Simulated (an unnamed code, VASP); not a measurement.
**One calculation of FeO2, two programs**

```
Fe O
1.0
     3.50046    0.00000    0.00000
    -1.75023    3.03149    0.00000
     0.00000    0.00000    2.60861
Fe O
1 2
Direct
  0.00000 0.00000 0.00000
  0.33333 0.66667 0.50000
  0.66667 0.33333 0.50000
```

Alike in both runs: functional PBE; k mesh 6 × 6 × 8; occupations gaussian, width 0.1 eV; collinear spin.

The unnamed code relaxed the structure, and its values are those at the end. VASP's run is a single point on that final structure, the one shown.

|  | VASP | unnamed code |
| --- | --- | --- |
| version | VASP 6.6.1 | unnamed code |
| potentials or method | VASP PAW PBE potentials, release 64 (Fe_sv, O), cutoff 600 eV | scalar-relativistic, plane waves, PAW |
| valence electrons in the cell | 28 | 28 |

The unnamed code gave:

```
gap on the k mesh at the Fermi level (eV)                     : none
pressure (GPa)                                                : 0.1
net moment per atom (μB)                                      : 1.36
size of the moment on the site where the two differ most (μB) : 3.58
```

Question: Estimate VASP's values.

Answer: gap on the k mesh at the Fermi level (eV): none; pressure (GPa): -1.4; net moment per atom (μB): 1.36; size of the moment on the site where the two differ most (μB): 3.49.

Site moments also hang on the region over which each program counts them. A gap of «none» marks a metal or a gap that the smearing closes.

Cost of the runs:

- unnamed code: 28 s of wall time on 1 thread of an Intel Xeon 6975P-C (Granite Rapids), started by `dft run input.yaml --threads 1 --pin off --max-ram 2560MiB --backend cpu --events-out ev --progress --plain --runs-dir out`.

Each time is that of a single run on a host shared with other jobs, which can slow it. The unnamed code's time covers its whole relaxation, of 8 steps. The unnamed code was a development build. These times show the scale of the cost.
